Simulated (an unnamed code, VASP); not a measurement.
**Two plane-wave programs on H**

File POSCAR:

```
H
1.0
    1.6485318600     -2.7316882300      0.0000000000
    1.6485318600      2.7316882300      0.0000000000
    0.0000000000      0.0000000000      6.3137686200
H
4
Direct
    0.5678085000      0.4321915000      0.9995149500
    0.4321915000      0.5678085000      0.0004850500
    0.4321915000      0.5678085000      0.4995149500
    0.5678085000      0.4321915000      0.5004850500
```

The input INCAR.step1:

```
SYSTEM = H
PREC     = Accurate       ! precision mode
ENCUT    = 1350           ! plane-wave cutoff, eV
ISMEAR   = 0              ! smearing method
SIGMA    = 0.02           ! smearing width, eV
LREAL    = .FALSE.        ! projectors in reciprocal space
LASPH    = .TRUE.         ! aspherical terms in the spheres
NELM     = 120            ! most SCF steps
GGA      = PE             ! functional
ALGO     = Normal         ! electronic algorithm
EDIFF    = 1E-5           ! SCF threshold, eV
LWAVE    = .TRUE.         ! write WAVECAR
LCHARG   = .FALSE.        ! write CHGCAR
GGA_COMPAT= .FALSE.      
IBRION   = 2              ! ionic algorithm
ISIF     = 3              ! what is computed and relaxed
EDIFFG   = -0.005         ! ionic threshold
NELMIN   = 4            
NSW      = 100            ! ionic steps
```

INCAR.step2

```
SYSTEM = H
PREC     = Accurate       ! precision mode
ENCUT    = 1350           ! plane-wave cutoff, eV
EDIFF    = 1E-7           ! SCF threshold, eV
ISMEAR   = 0              ! smearing method
SIGMA    = 0.02           ! smearing width, eV
LREAL    = .FALSE.        ! projectors in reciprocal space
LASPH    = .TRUE.         ! aspherical terms in the spheres
NELM     = 120            ! most SCF steps
ALGO     = Normal         ! electronic algorithm
ISIF     = 3              ! what is computed and relaxed
LWAVE    = .FALSE.        ! write WAVECAR
LCHARG   = .FALSE.        ! write CHGCAR
METAGGA  = R2SCAN         ! meta-GGA
LMIXTAU  = .TRUE.       
IBRION   = 2              ! ionic algorithm
NSW      = 100            ! ionic steps
EDIFFG   = -0.01          ! ionic threshold
ISTART   = 1            
GGA_COMPAT= .FALSE.      
NELMIN   = 4
```

KPOINTS

```
regular mesh
0
G
  8 8 4
  0 0 0
```

Input for the unnamed code:

```yaml
crystal:
  lattice:
    - [1.64853186, -2.73168823, 0.0]
    - [1.64853186, 2.73168823, 0.0]
    - [0.0, 0.0, 6.31376862]
  atoms:
    - { symbol: H, position: [0.5678085, 0.4321915, 0.99951495] }
    - { symbol: H, position: [0.4321915, 0.5678085, 0.00048505] }
    - { symbol: H, position: [0.4321915, 0.5678085, 0.49951495] }
    - { symbol: H, position: [0.5678085, 0.4321915, 0.50048505] }
basis:
  ecutwfc: 500
kpoints:
  mp_grid: { grid: [8, 8, 4] }
hamiltonian:
  xc: r2scan
scf:
  occupations: { method: gaussian, width: 0.02 }
output:
  forces: true
  stress: true
  eigenvalues: true
relax:
  adjacent_minimum: "off"
  f_tol: 0.01
  max_steps: 80
  cell: { stress_tol: 0.05 }
```

Alike in both runs: task relaxation of cell and atoms; functional r2SCAN; k mesh 8 × 8 × 4; occupations gaussian, width 0.02 eV; no spin polarisation.

|  | VASP | unnamed code |
| --- | --- | --- |
| version | VASP 6.6.1 | unnamed code |
| potentials or method | VASP PAW PBE potentials, release 64 (H_h) | scalar-relativistic, plane waves, PAW |
| plane-wave cutoff (eV) | 1350 | 500 |
| valence electrons in the cell | 4 | 4 |

|  | VASP | unnamed code | unnamed code less VASP |
| --- | --- | --- | --- |
| gap on the k mesh at the Fermi level, each at its own relaxed structure (eV) | 9.64 | 10.52 | +0.877 |
| relaxed volume (Å³/atom) | 17.98 | 25.86 | +7.881 |
| relaxed length of the cell vector where the two differ most in proportion (Å) | 6.859 | 7.894 | +1.0346 |

VASP's potentials were made for PBE, not for r2SCAN. One of these differences is far larger than is usual between the two programs; its cause wasn't traced.

Noted on VASP's run: the volume moved by over 15 %.
